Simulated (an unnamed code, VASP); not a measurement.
## One calculation of Zn3CuS4, two programs

Contents of INCAR:

```
SYSTEM = Zn3CuS4
ALGO = Normal ; EDIFF = 1E-6
EDIFFG = -0.08 ; ENCUT = 600
GGA = PE ; IBRION = 2
ISIF = 3 ; ISMEAR = 0
ISPIN = 2 ; LASPH = .TRUE.
LCHARG = .FALSE. ; LMAXMIX = 4
LORBIT = 11 ; LREAL = .FALSE.
LWAVE = .FALSE. ; MAGMOM = 0 0 0 1 0 0 0 0
NELM = 150 ; NSW = 36
PREC = Accurate ; SIGMA = 0.15
```

The input KPOINTS:

```
k-points
0
G
  3 3 3
  0 0 0
```

The input POSCAR:

```
Zn3CuS4
1.0
    0.0000000000      4.4196748200      4.4196748200
    4.4196748200      0.0000000000      4.4196748200
    4.4196748200      4.4196748200      0.0000000000
Zn Cu S
3 1 4
Direct
    0.5000000000      0.5000000000      0.5000000000
    0.0000000000      0.0000000000      0.0000000000
    0.2500000000      0.2500000000      0.2500000000
    0.7500000000      0.7500000000      0.7500000000
    0.8752740900      0.8752740900      0.8752740900
    0.8752740900      0.8752740900      0.3741777200
    0.8752740900      0.3741777200      0.8752740900
    0.3741777200      0.8752740900      0.8752740900
```

Input for the unnamed code:

```yaml
crystal:
  lattice:
    - [0.0, 4.41967482, 4.41967482]
    - [4.41967482, 0.0, 4.41967482]
    - [4.41967482, 4.41967482, 0.0]
  atoms:
    - { symbol: Zn, position: [0.5, 0.5, 0.5] }
    - { symbol: Zn, position: [0.0, 0.0, 0.0] }
    - { symbol: Zn, position: [0.25, 0.25, 0.25] }
    - { symbol: Cu, position: [0.75, 0.75, 0.75], spin: 1.0 }
    - { symbol: S, position: [0.87527409, 0.87527409, 0.87527409] }
    - { symbol: S, position: [0.87527409, 0.87527409, 0.37417772] }
    - { symbol: S, position: [0.87527409, 0.37417772, 0.87527409] }
    - { symbol: S, position: [0.37417772, 0.87527409, 0.87527409] }
basis:
  ecutwfc: 420
kpoints:
  mp_grid: { grid: [3, 3, 3] }
hamiltonian:
  xc: pbe
scf:
  occupations: { method: gaussian, width: 0.15 }
  lower_state_search: "off"
output:
  forces: true
  stress: true
  eigenvalues: true
  populations: true
magnetization:
  spin_polarized: true
relax:
  adjacent_minimum: "off"
  f_tol: 0.08
  max_steps: 16
  cell: { stress_tol: 0.8 }
```

Alike in both runs: task relaxation of cell and atoms; functional PBE; k mesh 3 × 3 × 3; occupations gaussian, width 0.15 eV; collinear spin.

|  | VASP | unnamed code |
| --- | --- | --- |
| version | VASP 6.6.1 | unnamed code |
| potentials or method | VASP PAW PBE potentials, release 64 (Zn, Cu, S) | scalar-relativistic, plane waves, PAW |
| plane-wave cutoff (eV) | 600 | 420 |
| valence electrons in the cell | 71 | 79 |

```tsv
	VASP	unnamed code	unnamed code less VASP
gap on the k mesh at the Fermi level, each at its own relaxed structure (eV)	none	none	-
net moment per atom (μB)	0.00	0.21	+0.214
size of the moment on the site where the two differ most (μB)	0.00	0.27	+0.268
relaxed volume (Å³/atom)	32.82	32.31	-0.510
relaxed length of the cell vector where the two differ most in proportion (Å)	7.187	7.150	-0.0374
```

The net moments are unlike, so the other rows may belong to different states. Site moments also hang on the region over which each program counts them. A gap of «none» marks a metal or a gap that the smearing closes. VASP's potentials hold 71 valence electrons a cell and the unnamed code's 79, so a difference there can come from the potentials and not from the codes.

The k mesh is coarse, so the values compare programs but aren't converged. Noted on VASP's run: the volume moved by over 15 %.

Cost of the runs:

- unnamed code: 84 s of wall time on 1 thread of an Intel Xeon Platinum 8375C (Ice Lake), started by `dft run input.yaml --threads 1 --pin off --max-ram 2560MiB --backend cpu --events-out ev --progress --plain --runs-dir out`.

Each run was timed once on a host shared with other jobs, which can slow it. The unnamed code's time covers its whole relaxation, of 8 steps. The unnamed code was a development build.
